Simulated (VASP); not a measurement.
# SiC: single point with PBE

Crystal: SiC.

```
Si C
1.0
     0.00000    2.14514    2.14514
     2.14514    0.00000    2.14514
     2.14514    2.14514    0.00000
Si C
1 1
Cartesian
  0.0000 0.0000 0.0000
  1.0726 1.0726 1.0726
```

```json
{
  "Program": "VASP 6.6.1",
  "Task": "single point",
  "Functional": "PBE",
  "Potentials or basis": "VASP PAW PBE potentials, release 64 (Si, C)",
  "Cutoff": "600 eV",
  "k mesh": "10 × 10 × 10",
  "Occupations": "gaussian, width 0.02 eV",
  "Spin": "no spin polarisation",
  "Dipole correction": "no",
  "Further INCAR settings": "ALGO = Normal; EDIFF = 1e-06; NBANDS = 11"
}
```

The pressure is 14.6 GPa and the band gap on the k mesh is 1.31 eV (least direct gap 4.59 eV).

Levels at points of the mesh, in eV from the valence-band top:
```tsv
k point	band 1	band 2	band 3	band 4	band 5	band 6	band 7	band 8	band 9
(0.00, 0.00, 0.00)	-15.78	0.00	0.00	0.00	6.79	7.64	7.64	7.64	14.79
(0.50, 0.00, 0.00)	-12.03	-8.80	-1.06	-1.06	5.87	7.42	7.42	10.32	16.78
(0.50, 0.50, 0.00)	-10.53	-7.95	-3.28	-3.28	1.31	4.49	14.59	14.59	15.43
```

Wall time 5.1 s on 1 thread of Intel Xeon 8481C, with other jobs on the host, peak memory 0.14 GiB.

Caveat: the cell stands under pressure. A k mesh can miss the band edges.
